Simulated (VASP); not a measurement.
# MgIF in VASP: a series of runs

The runs below take MgIF through relaxation of cell and atoms, with PBE, PBEsol.

Program: VASP 6.6.1. These are calculated values, not measurements. Logs are shortened: lines on timing, memory, paths and dates and some standing lists are left out, and cuts for length are marked.

## 1. The cell of the first run

The cell holds a slab with vacuum, 3 atoms: a = 3.357 Å, b = 3.357 Å, c = 18.000 Å, α = 90.00°, β = 90.00°, γ = 120.00°.

## 2. Relaxation of cell and atoms, PBE

File INCAR:

```
  ALGO = Normal
  DIPOL = 0.5 0.5 0.500
  EDIFF = 1E-7
  EDIFFG = -0.005
  ENCUT = 700
  GGA = PE
  GGA_COMPAT = False
  IBRION = 2
  IDIPOL = 3
  ISIF = 3
  ISMEAR = -1
  LASPH = True
  LATTICE_CONSTRAINTS = .TRUE. .TRUE. .FALSE.
  LCHARG = False
  LDIPOL = True
  LREAL = False
  LWAVE = False
  NELM = 120
  NELMDL = -8
  NELMIN = 4
  NSW = 80
  PREC = Accurate
  SIGMA = 0.02
```

File KPOINTS:

```
k-points
0
Gamma
  12 12 1
```

File POSCAR:

```
MgIF
1.0
    3.3565065400      0.0000000000      0.0000000000
   -1.6782532700      2.9068199316      0.0000000000
    0.0000000000      0.0000000000     18.0000000000
Mg F I
1 1 1
Direct
    0.0000000000      0.0000000000      0.5000000000
    0.3333333333      0.6666666667      0.5757709027
    0.6666666667      0.3333333333      0.4242290973
```

Potentials or basis: VASP PAW PBE potentials, release 64 (Mg, F, I).

On the command line:

```sh
$ cat potpaw_PBE.64/Mg/POTCAR potpaw_PBE.64/F/POTCAR potpaw_PBE.64/I/POTCAR > POTCAR
$ mpirun -np 1 vasp_std > vasp.out
```

OUTCAR:

```text
EDIFF = 1E-7
   EDIFFG = -0.005
   ENCUT = 700
   GGA = PE
   IBRION = 2
   ISIF = 3
   ISMEAR = -1
   LASPH = True
   LREAL = False
   NELM = 120
   NELMDL = -8
   NELMIN = 4
   NSW = 80
   PREC = Accurate

 ion  position               nearest neighbor table
   1  0.000  0.000  0.500-   2 2.37   3 2.37   2 2.37   3 2.37   3 2.37   2 2.37
   2  0.333  0.667  0.576-   1 2.37   1 2.37   1 2.37
   3  0.667  0.333  0.424-   1 2.37   1 2.37   1 2.37

  LATTYP: Found a hexagonal cell.
 ALAT       =     3.3565065400
 C/A-ratio  =     5.3627185842

  Lattice vectors:

 A1 = (   3.3565065400,   0.0000000000,   0.0000000000)
 A2 = (  -1.6782532700,   2.9068199316,   0.0000000000)
 A3 = (   0.0000000000,   0.0000000000,  18.0000000000)

Analysis of symmetry for initial positions (statically):
=====================================================================
 Subroutine PRICEL returns:
 Original cell was already a primitive cell.

 Routine SETGRP: Setting up the symmetry group for a
 hexagonal supercell.

 Subroutine GETGRP returns: Found  6 space group operations
 (whereof  6 operations were pure point group operations)
 out of a pool of 24 trial point group operations.

The static configuration has the point symmetry C_3v.

Analysis of symmetry for dynamics (positions and initial velocities):
=====================================================================
 Subroutine PRICEL returns:
 Original cell was already a primitive cell.

 Routine SETGRP: Setting up the symmetry group for a
 hexagonal supercell.

 Subroutine GETGRP returns: Found  6 space group operations
 (whereof  6 operations were pure point group operations)
 out of a pool of 24 trial point group operations.

The dynamic configuration has the point symmetry C_3v.

 Subroutine INISYM returns: Found  6 space group operations
 (whereof  6 operations are pure point group operations),
 and found     1 'primitive' translations

----------------------------------------------------------------------------------------

                                     Primitive cell

  volume of cell :     175.6217

  direct lattice vectors                    reciprocal lattice vectors
[... 117 lines left out ...]
  volume of cell :      175.62
 maximum number of plane-waves:      7417
 NGX is ok and might be reduce to    30
   NGX = 15   NGY = 15   NGZ = 77

--------------------------------------- Ionic step        1  -------------------------------------------

 number of electron      15.9999995 magnetization

 Free energy of the ion-electron system (eV)
  ---------------------------------------------------
  ext. energy  EPLUGINS =         0.00000000
  ---------------------------------------------------
  free energy    TOTEN  =        -7.66072868 eV

  energy without entropy =       -7.66072868  energy(sigma->0) =       -7.66072868

------------------------ aborting loop because EDIFF is reached ----------------------------------------

  FORCE on cell =-STRESS in cart. coord.  units (eV):
  Direction    XX          YY          ZZ          XY          YZ          ZX
  --------------------------------------------------------------------------------------
  -------------------------------------------------------------------------------------
  Total       12.0027109     12.0027109      4.8051827     -0.0000000      0.0000000     -0.0000000
  in kB      109.4994144    109.4994144     43.8371548     -0.0000000      0.0000000     -0.0000000
  external PRESSURE =      87.6119945 kB  Pullay stress =       0.0000000 kB
[... 92 lines left out ...]
  FREE ENERGIE OF THE ION-ELECTRON SYSTEM (eV)
  ---------------------------------------------------
  free  energy   TOTEN  =       -10.4197021289 eV

  energy  without entropy=      -10.4197021289  energy(sigma->0) =      -10.41970213

 dipolmoment           0.000000      0.000000      0.008001 electrons x Angstroem

[... ionic steps 4 to 9 ...]

--------------------------------------- Ionic step       10  -------------------------------------------

 number of electron      16.0000007 magnetization

------------------------ aborting loop because EDIFF is reached ----------------------------------------
[... 69 lines left out ...]
--------------------------------------- Ionic step       12  -------------------------------------------

 number of electron      16.0000006 magnetization

 dipolmoment           0.000000      0.000000     -0.080122 electrons x Angstroem

 Free energy of the ion-electron system (eV)
  ---------------------------------------------------
  ext. energy  EPLUGINS =         0.00000000
  ---------------------------------------------------
  free energy    TOTEN  =       -10.56070177 eV

  energy without entropy =      -10.56070177  energy(sigma->0) =      -10.56070177

 E-fermi :  -1.5115     XC(G=0):  -3.1664

 val. band max:       -2.0035858365   @ k =   0.0000   0.0000   0.0000
 cond. band min:      -0.5504086552   @ k =   0.0000   0.0000   0.0000
 fundamental gap:      1.4531771813
 Fermi energy:        -1.5114901115

 k-point     1 :       0.0000    0.0000    0.0000
  band No.  band energies     occupation
      1     -25.6608      2.00000
      2     -15.0580      2.00000
      3      -7.3675      2.00000
      4      -7.2705      2.00000
      5      -7.2705      2.00000
      6      -5.2814      2.00000
      7      -2.0036      2.00000
      8      -2.0036      2.00000
      9      -0.5504      0.00000
     10       1.9687      0.00000
     11       2.5182      0.00000
     12       3.4770      0.00000
[... 258 lines left out ...]
      1     -25.6014      2.00000
      2     -13.8748      2.00000
      3      -7.9627      2.00000
      4      -7.8105      2.00000
      5      -7.1393      2.00000
      6      -5.6551      2.00000
      7      -5.0693      2.00000
      8      -4.0709      2.00000
      9       2.0600      0.00000
     10       3.4396      0.00000
     11       3.8347      0.00000
     12       4.1558      0.00000

------------------------ aborting loop because EDIFF is reached ----------------------------------------

 vacuum level on the upper side and lower side of the slab       (xc-potential included)        -0.669         0.486

  FORCE on cell =-STRESS in cart. coord.  units (eV):
  Direction    XX          YY          ZZ          XY          YZ          ZX
  --------------------------------------------------------------------------------------
  -------------------------------------------------------------------------------------
  Total       -0.0005115     -0.0005115     -0.0517013      0.0000000      0.0000000      0.0000000
  in kB       -0.0037920     -0.0037920     -0.3832610      0.0000000      0.0000000      0.0000000
  external PRESSURE =      -0.1302816 kB  Pullay stress =       0.0000000 kB
[... 18 lines left out ...]
  FREE ENERGIE OF THE ION-ELECTRON SYSTEM (eV)
  ---------------------------------------------------
  free  energy   TOTEN  =       -10.5607017675 eV

  energy  without entropy=      -10.5607017675  energy(sigma->0) =      -10.56070177

 reached required accuracy - stopping structural energy minimisation

 vacuum level on the upper side and lower side of the slab         1.873         3.060
```

CONTCAR:

```text
MgIF
   1.00000000000000
     3.7235498761354879    0.0000000000000000    0.0000000000000000
    -1.8617749380677440    3.2246887849804393    0.0000000000000000
     0.0000000000000000    0.0000000000000000   18.0000000000000000
  Mg              F               I
     1     1     1
Direct
     0.0000000000000000    0.0000000000000000    0.5194163986936436
     0.3333333332999970    0.6666666667000030    0.5632252433816828
     0.6666666667000030    0.3333333332999970    0.4173583579246735

  0.00000000E+00  0.00000000E+00  0.00000000E+00
  0.00000000E+00  0.00000000E+00  0.00000000E+00
  0.00000000E+00  0.00000000E+00  0.00000000E+00
```

Wall time 9.2 min (1 thread of AMD EPYC 9R45 (Zen 5), shared host); peak memory 0.43 GiB.

What came out:

| Item | Value |
| --- | --- |
| Free energy | -10.5607 eV |
| Relaxed cell | a = 3.724 Å, b = 3.724 Å, c = 18.000 Å, α = 90.00°, β = 90.00°, γ = 120.00° |
| Space group after relaxing (to 0.1 Å) | P3m1 (No. 156) |
| Energy gained by relaxing | 966.7 meV/atom |
| Ionic steps | 12 |
| Band gap on the k mesh | 1.45 eV |

Step by step:
| step | energy change (eV) | largest force (eV/Å) | pressure (GPa) | volume (Å³) |
| --- | --- | --- | --- | --- |
| 1 | 0.0000 | 8.6615 | 8.76 | 175.62 |
| 2 | -2.4172 | 1.3313 | -2.22 | 249.96 |
| 3 | -2.7590 | 1.1132 | -0.74 | 221.82 |
| 4 | -2.7619 | 1.0554 | -0.91 | 223.99 |
| 5 | -2.7613 | 1.0826 | -0.83 | 222.96 |
| 6 | -2.8516 | 0.6681 | -0.49 | 217.16 |
| 7 | -2.8858 | 0.2604 | -0.04 | 211.25 |
| 8 | -2.8929 | 0.1968 | -0.06 | 212.93 |
| 9 | -2.8996 | 0.0564 | -0.09 | 216.70 |
| 10 | -2.8996 | 0.0513 | -0.09 | 216.84 |
| 11 | -2.8999 | 0.0229 | 0.02 | 215.82 |
| 12 | -2.9000 | 0.0004 | -0.01 | 216.13 |

Final structure:
```cif
data_structure
_symmetry_space_group_name_H-M 'P 1'
_symmetry_Int_Tables_number 1
_cell_length_a 3.7235
_cell_length_b 3.7235
_cell_length_c 18.0000
_cell_angle_alpha 90.000
_cell_angle_beta 90.000
_cell_angle_gamma 120.000
_cell_volume 216.13
loop_
_atom_site_label
_atom_site_type_symbol
_atom_site_fract_x
_atom_site_fract_y
_atom_site_fract_z
_atom_site_occupancy
Mg1 Mg 0.00000 0.00000 0.51942 1
F1 F 0.33333 0.66667 0.56323 1
I1 I 0.66667 0.33333 0.41736 1
```

Caveat: the volume moved by over 15 % at a fixed basis, so the end points are rough; the relaxation moved the vacuum too, so the length across it says nothing of the material; spin-orbit coupling is left out, which moves the levels of the heavy elements.

## 3. Relaxation of cell and atoms, PBEsol

This run uses another cell than the first one.

File INCAR:

```
SYSTEM = MgIF
ALGO     = Normal         ! electronic algorithm
DIPOL    = 0.5 0.5 0.308
EDIFF    = 1E-7           ! SCF threshold, eV
EDIFFG   = -0.005         ! ionic threshold
ENCUT    = 700            ! plane-wave cutoff, eV
GGA      = PS             ! functional
GGA_COMPAT= .FALSE.      
IBRION   = 2              ! ionic algorithm
IDIPOL   = 3            
ISIF     = 3              ! what is computed and relaxed
ISMEAR   = -1             ! smearing method
LASPH    = .TRUE.         ! aspherical terms in the spheres
LATTICE_CONSTRAINTS= .TRUE. .TRUE. .FALSE.
LCHARG   = .FALSE.        ! write CHGCAR
LDIPOL   = .TRUE.       
LREAL    = .FALSE.        ! projectors in reciprocal space
LWAVE    = .FALSE.        ! write WAVECAR
NELM     = 120            ! most SCF steps
NELMDL   = -8           
NELMIN   = 4            
NSW      = 80             ! ionic steps
PREC     = Accurate       ! precision mode
SIGMA    = 0.02           ! smearing width, eV
```

File KPOINTS:

```
k-points
0
G
  12 12 1
  0 0 0
```

File POSCAR:

```
MgIF
1.0
    3.7304478691      0.0000000000      0.0000000000
   -1.8652239345      3.2306626221      0.0000000000
    0.0000000000      0.0000000000     29.2555049944
Mg F I
1 1 1
Direct
    0.0000000000      0.0000000000      0.3195776475
    0.3333333333      0.6666666667      0.3465401097
    0.6666666667      0.3333333333      0.2567854709
```

Potentials or basis: VASP PAW PBE potentials, release 64 (Mg, F, I).

On the command line:

```sh
$ cat potpaw_PBE.64/Mg/POTCAR potpaw_PBE.64/F/POTCAR potpaw_PBE.64/I/POTCAR > POTCAR
$ mpirun -np 1 vasp_std > vasp.out
```

OUTCAR:

```text
SYSTEM = MgIF
   EDIFF = 1E-7
   EDIFFG = -0.005
   ENCUT = 700
   GGA = PS
   IBRION = 2
   ISIF = 3
   ISMEAR = -1
   LASPH = .TRUE.
   LREAL = .FALSE.
   NELM = 120
   NELMDL = -8
   NELMIN = 4
   NSW = 80
   PREC = Accurate

 ion  position               nearest neighbor table
   1  0.000  0.000  0.320-   2 2.29   2 2.29   2 2.29   3 2.83   3 2.83   3 2.83
   2  0.333  0.667  0.347-   1 2.29   1 2.29   1 2.29
   3  0.667  0.333  0.257-   1 2.83   1 2.83   1 2.83

  LATTYP: Found a hexagonal cell.
 ALAT       =     3.7304478691
 C/A-ratio  =     7.8423572775

  Lattice vectors:

 A1 = (   3.7304478691,   0.0000000000,   0.0000000000)
 A2 = (  -1.8652239345,   3.2306626221,   0.0000000000)
 A3 = (   0.0000000000,   0.0000000000,  29.2555049944)

Analysis of symmetry for initial positions (statically):
=====================================================================
 Subroutine PRICEL returns:
 Original cell was already a primitive cell.

 Routine SETGRP: Setting up the symmetry group for a
 hexagonal supercell.

 Subroutine GETGRP returns: Found  6 space group operations
 (whereof  6 operations were pure point group operations)
 out of a pool of 24 trial point group operations.

The static configuration has the point symmetry C_3v.

[... 418 lines left out ...]

 Free energy of the ion-electron system (eV)
  ---------------------------------------------------
  ext. energy  EPLUGINS =         0.00000000
  ---------------------------------------------------
  free energy    TOTEN  =       -11.17994558 eV

  energy without entropy =      -11.17994558  energy(sigma->0) =      -11.17994558

 E-fermi :  -2.3066     XC(G=0):  -1.9823

 val. band max:       -2.7482037346   @ k =   0.0000   0.0000   0.0000
 cond. band min:      -1.4610837843   @ k =   0.0000   0.0000   0.0000
 fundamental gap:      1.2871199503
 Fermi energy:        -2.3065848986

 k-point     1 :       0.0000    0.0000    0.0000
  band No.  band energies     occupation
      1     -26.6692      2.00000
      2     -16.1092      2.00000
      3      -8.4985      2.00000
      4      -8.3904      2.00000
      5      -8.3904      2.00000
      6      -6.2842      2.00000
      7      -2.7482      2.00000
      8      -2.7482      2.00000
      9      -1.4611      0.00000
     10       0.8988      0.00000
     11       1.3015      0.00000
     12       1.8250      0.00000
[... 258 lines left out ...]
      1     -26.5991      2.00000
      2     -14.7938      2.00000
      3      -9.1067      2.00000
      4      -8.9674      2.00000
      5      -8.2687      2.00000
      6      -6.6800      2.00000
      7      -6.0915      2.00000
      8      -4.9896      2.00000
      9       1.2809      0.00000
     10       2.5184      0.00000
     11       2.9018      0.00000
     12       3.3107      0.00000

------------------------ aborting loop because EDIFF is reached ----------------------------------------

 vacuum level on the upper side and lower side of the slab       (xc-potential included)        -0.688         0.625

  FORCE on cell =-STRESS in cart. coord.  units (eV):
  Direction    XX          YY          ZZ          XY          YZ          ZX
  --------------------------------------------------------------------------------------
  -------------------------------------------------------------------------------------
  Total       -0.0039178     -0.0039178     -0.0446601     -0.0000000     -0.0000000      0.0000000
  in kB       -0.0183928     -0.0183928     -0.2096618     -0.0000000     -0.0000000      0.0000000
  external PRESSURE =      -0.0821491 kB  Pullay stress =       0.0000000 kB
[... 18 lines left out ...]
  FREE ENERGIE OF THE ION-ELECTRON SYSTEM (eV)
  ---------------------------------------------------
  free  energy   TOTEN  =       -11.1799455845 eV

  energy  without entropy=      -11.1799455845  energy(sigma->0) =      -11.17994558

 reached required accuracy - stopping structural energy minimisation

 vacuum level on the upper side and lower side of the slab         0.886         2.233
```

OSZICAR:

```text
N       E                     dE             d eps       ncg     rms          rms(c)
DAV:   1     0.165380856146E+03    0.16538E+03   -0.52463E+03   456   0.110E+03
DAV:   2     0.166479514326E+02   -0.14873E+03   -0.13970E+03   836   0.174E+02
DAV:   3    -0.113141257319E+02   -0.27962E+02   -0.27764E+02   592   0.113E+02
[... 105 lines left out ...]
DAV:   1    -0.111799940436E+02   -0.52705E-04   -0.10349E-03   492   0.297E-01    0.535E-02
DAV:   2    -0.111799493753E+02    0.44668E-04   -0.19773E-04   528   0.138E-01    0.108E-02
DAV:   3    -0.111799463355E+02    0.30398E-05   -0.88064E-06   512   0.317E-02    0.561E-03
DAV:   4    -0.111799455924E+02    0.74302E-06   -0.25063E-06   540   0.107E-02    0.424E-03
DAV:   5    -0.111799455845E+02    0.79026E-08   -0.58163E-08   404   0.277E-03
   8 F= -.11179946E+02 E0= -.11179946E+02  d E =-.424964E-05
```

Run time: 7.4 min. Hardware: 1 thread of AMD EPYC 9R45 (Zen 5), shared host; peak memory 0.7 GiB.

What came out:

```yaml
Free_energy: -11.1799 eV
Relaxed_cell: a = 3.670 Å, b = 3.670 Å, c = 29.256 Å, α = 90.00°, β = 90.00°, γ = 120.00°
Space_group_after_relaxing_to_0.1_Å: P3m1 (No. 156)
Energy_gained_by_relaxing: 5.3 meV/atom
Ionic_steps: 8
Band_gap_on_the_k_mesh: 1.29 eV
```

Forces on the atoms (eV/Å):
```
Mg   0.000  0.000  0.001
F    0.000  0.000  0.002
I    0.000  0.000 -0.003
```

The path:
```csv
step,energy change (eV),largest force (eV/Å),pressure (GPa),volume (Å³)
1,0.0000,0.1773,-0.34,352.58
2,-0.0154,0.0633,-0.04,342.60
3,-0.0155,0.0733,0.00,341.60
4,-0.0155,0.0705,-0.01,341.82
5,-0.0158,0.0225,-0.01,341.59
6,-0.0158,0.0026,-0.01,341.48
7,-0.0158,0.0013,-0.01,341.48
8,-0.0158,0.0028,-0.01,341.28
```

Final structure:
```
Mg F I
1.0
     3.67017    0.00000    0.00000
    -1.83508    3.17846    0.00000
     0.00000    0.00000   29.25550
Mg F I
1 1 1
Direct
  0.00000 0.00000 0.31967
  0.33333 0.66667 0.34621
  0.66667 0.33333 0.25702
```

Caveat: the relaxation moved the vacuum too, so the length across it says nothing of the material; the PAW data sets were made with another functional, which shifts forces and pressure a little; spin-orbit coupling is left out, which moves the levels of the heavy elements.
